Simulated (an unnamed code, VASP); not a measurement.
**BAs: VASP beside the unnamed code**

File POSCAR:

```
BAs
1.0
    0.0000000000      2.5832705719      2.2962405084
    2.5832705719      0.0000000000      2.2962405084
    2.5832705719      2.5832705719      0.0000000000
B As
1 1
Direct
    0.0000000000      0.0000000000      0.0000000000
    0.7500000000      0.7500000000      0.7500000000
```

Contents of INCAR.step1:

```
PREC     = Accurate       # precision mode
ENCUT    = 520            # plane-wave cutoff, eV
ISMEAR   = 0              # smearing method
SIGMA    = 0.05           # smearing width, eV
LREAL    = F              # projectors in reciprocal space
LASPH    = T              # aspherical terms in the spheres
NELM     = 100            # most SCF steps
NBANDS   = 11             # bands
GGA      = PE             # functional
ALGO     = Normal         # electronic algorithm
EDIFF    = 1E-4           # SCF threshold, eV
LWAVE    = T              # write WAVECAR
LCHARG   = F              # write CHGCAR
```

Contents of INCAR.step2:

```
PREC     = Accurate       # precision mode
ENCUT    = 520            # plane-wave cutoff, eV
EDIFF    = 1E-6           # SCF threshold, eV
ISMEAR   = 0              # smearing method
SIGMA    = 0.05           # smearing width, eV
LREAL    = F              # projectors in reciprocal space
LASPH    = T              # aspherical terms in the spheres
NELM     = 100            # most SCF steps
ALGO     = Normal         # electronic algorithm
ISIF     = 2              # what is computed and relaxed
LWAVE    = F              # write WAVECAR
LCHARG   = F              # write CHGCAR
METAGGA  = R2SCAN         # meta-GGA
LMIXTAU  = T            
NBANDS   = 11             # bands
ISTART   = 1
```

Contents of KPOINTS:

```
Automatic mesh
0
Gamma
  10 10 10
```

Input for the unnamed code:

```yaml
crystal:
  lattice:
    - [0.0, 2.5832705719, 2.2962405084]
    - [2.5832705719, 0.0, 2.2962405084]
    - [2.5832705719, 2.5832705719, 0.0]
  atoms:
    - { symbol: B, position: [0.0, 0.0, 0.0] }
    - { symbol: As, position: [0.75, 0.75, 0.75] }
basis:
  ecutwfc: 500
kpoints:
  mp_grid: { grid: [10, 10, 10] }
hamiltonian:
  xc: r2scan
scf:
  occupations: { method: gaussian, width: 0.05 }
output:
  forces: true
  stress: true
  eigenvalues: true
```

Change from the starting cell: strain +0.080 along x and y, -0.040 along z, atoms carried along.

Alike in both runs: task single point; functional r2SCAN; k mesh 10 × 10 × 10; occupations gaussian, width 0.05 eV; no spin polarisation.

|  | VASP | unnamed code |
| --- | --- | --- |
| version | VASP 6.6.1 | unnamed code |
| potentials or method | VASP PAW PBE potentials, release 64 (B, As) | scalar-relativistic, plane waves, PAW |
| plane-wave cutoff (eV) | 520 | 500 |
| valence electrons in the cell | 8 | 18 |

The unnamed code gave:

```
gap on the k mesh at the Fermi level (eV)                     : none
pressure (GPa)                                                : -12.6
traceless stress, the component that is largest in VASP (GPa) : 12.87
```

Which values does VASP return?

gap on the k mesh at the Fermi level (eV): none; pressure (GPa): -12.5; traceless stress, the component that is largest in VASP (GPa): 12.87.

VASP's potentials were made for PBE, not for r2SCAN. A gap of «none» marks a metal or a gap that the smearing closes. VASP's potentials hold 8 valence electrons a cell and the unnamed code's 18, so a difference there can come from the potentials and not from the codes.

Cost of the runs:

- unnamed code: 4.8 s of wall time on 2 threads of an Intel Xeon Platinum 8259CL (Skylake/Cascade Lake), started by `dft run input.yaml --threads 2 --pin off --max-ram 5120MiB --backend cpu --events-out ev --progress --plain --runs-dir out`.

Each time is that of a single run on a shared host, so it is rough. A run may also have computed things that aren't shown. The unnamed code was a development build. These times show the scale of the cost.
